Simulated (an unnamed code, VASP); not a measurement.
# One calculation of ZrO2, two programs

File INCAR:

```
SYSTEM = ZrO2
  PREC = Accurate
  ENCUT = 600
  EDIFF = 1E-6
  ISMEAR = 0
  SIGMA = 0.02
  LREAL = .FALSE.
  LASPH = .TRUE.
  NELM = 120
  ALGO = Normal
  ISIF = 2
  LWAVE = .FALSE.
  LCHARG = .FALSE.
  GGA = PS
  NBANDS = 33
  GGA_COMPAT = .FALSE.
```

The input KPOINTS:

```
Automatic mesh
0
G
  12 12 12
  0 0 0
```

The input POSCAR:

```
ZrO2
1.0
   -1.9990460840      1.9990460840      5.3267535435
    1.9990460840     -1.9990460840      5.3267535435
    1.9990460840      1.9990460840     -5.3267535435
Zr O
2 4
Direct
    0.0000000000      0.0000000000      0.0000000000
    0.7500000000      0.2500000000      0.5000000000
    0.7986545749      0.7986545749      0.0000000000
    0.2013454251      0.2013454251      0.0000000000
    0.9513454251      0.4513454251      0.5000000000
    0.5486545749      0.0486545749      0.5000000000
```

Input for the unnamed code:

```yaml
crystal:
  lattice:
    - [-1.999046084, 1.999046084, 5.3267535435]
    - [1.999046084, -1.999046084, 5.3267535435]
    - [1.999046084, 1.999046084, -5.3267535435]
  atoms:
    - { symbol: Zr, position: [0.0, 0.0, 0.0] }
    - { symbol: Zr, position: [0.75, 0.25, 0.5] }
    - { symbol: O, position: [0.7986545749, 0.7986545749, 0.0] }
    - { symbol: O, position: [0.2013454251, 0.2013454251, 0.0] }
    - { symbol: O, position: [0.9513454251, 0.4513454251, 0.5] }
    - { symbol: O, position: [0.5486545749, 0.0486545749, 0.5] }
basis:
  ecutwfc: 420
kpoints:
  mp_grid: { grid: [12, 12, 12] }
hamiltonian:
  xc: pbesol
  pseudopotentials: { kind: paw, paw: { folder: soft_1 } }
scf:
  occupations: { method: gaussian, width: 0.02 }
output:
  forces: true
  stress: true
  eigenvalues: true
```

Alike in both runs: task single point; functional PBEsol; k mesh 12 × 12 × 12; occupations gaussian, width 0.02 eV; no spin polarisation.

```csv
,VASP,unnamed code
version,VASP 6.6.1,unnamed code
potentials or method,"VASP PAW PBE potentials, release 64 (Zr_sv, O)","scalar-relativistic, plane waves, PAW"
plane-wave cutoff (eV),600,420
valence electrons in the cell,48,48
```

```csv
,VASP,unnamed code,unnamed code less VASP
gap on the k mesh at the Fermi level (eV),3.90,3.91,+0.009
least direct gap on the mesh (eV),4.11,4.12,+0.009
pressure (GPa),0.3,0.0,-0.26
```

VASP's potentials were made for PBE, not for PBEsol, and the unnamed code warns of the same on its side.

Time and hardware:

- unnamed code: 4.4 s of wall time on 4 threads of an Intel Xeon Platinum 8488C (Sapphire Rapids), started by `dft run input.yaml --threads 4 --pin off --max-ram 10240MiB --backend cpu --events-out ev --progress --plain --runs-dir out`.

Each run was timed once on a shared host, so it is rough. A time includes anything else that the run computed. The unnamed code was a development build.
